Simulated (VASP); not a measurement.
A run of VASP 6.6.1 is set up as follows.

Contents of INCAR:

```
SYSTEM = Sn
PREC = Accurate ; ENCUT = 520
EDIFF = 1E-7 ; ISMEAR = 0
SIGMA = 0.1 ; LREAL = .FALSE.
LASPH = .TRUE. ; NELM = 80
ALGO = Fast ; ISIF = 2
LWAVE = .FALSE. ; LCHARG = .TRUE.
GGA = PS ; LELF = .TRUE.
LVHAR = .TRUE. ; NBANDS = 13
```

Contents of KPOINTS:

```
Automatic mesh
0
G
  16 16 16
  0 0 0
```

File POSCAR:

```
Sn
1.0
   -1.7433086041      1.7433115882      2.1068451774
    1.7433086041     -1.7433115882      2.1068451774
    1.7433086041      1.7433115882     -2.1068451774
Sn
1
Direct
    0.0000000000      0.0000000000      0.0000000000
```

Potentials or basis: VASP PAW PBE potentials, release 64 (Sn_d).

Run with:

```bash
$ cat potpaw_PBE.64/Sn_d/POTCAR > POTCAR
$ mpirun -np 1 vasp_std > vasp.out
```

(1) Predict the band gap on the k mesh.

(2) Estimate the pressure.

Results:

(1) zero (bands 7 and 8 overlap by 10.52 eV).

(2) 1.7 GPa.

Caveat: the PAW data sets were made with another functional, which shifts forces and pressure a little; spin-orbit coupling is left out, which moves the levels of the heavy elements.

Timing: the PBEsol single point behind this needed 69 s on one MPI rank of Intel Xeon Platinum 8259CL (Skylake/Cascade Lake). The host was shared with other jobs, which can slow a run.
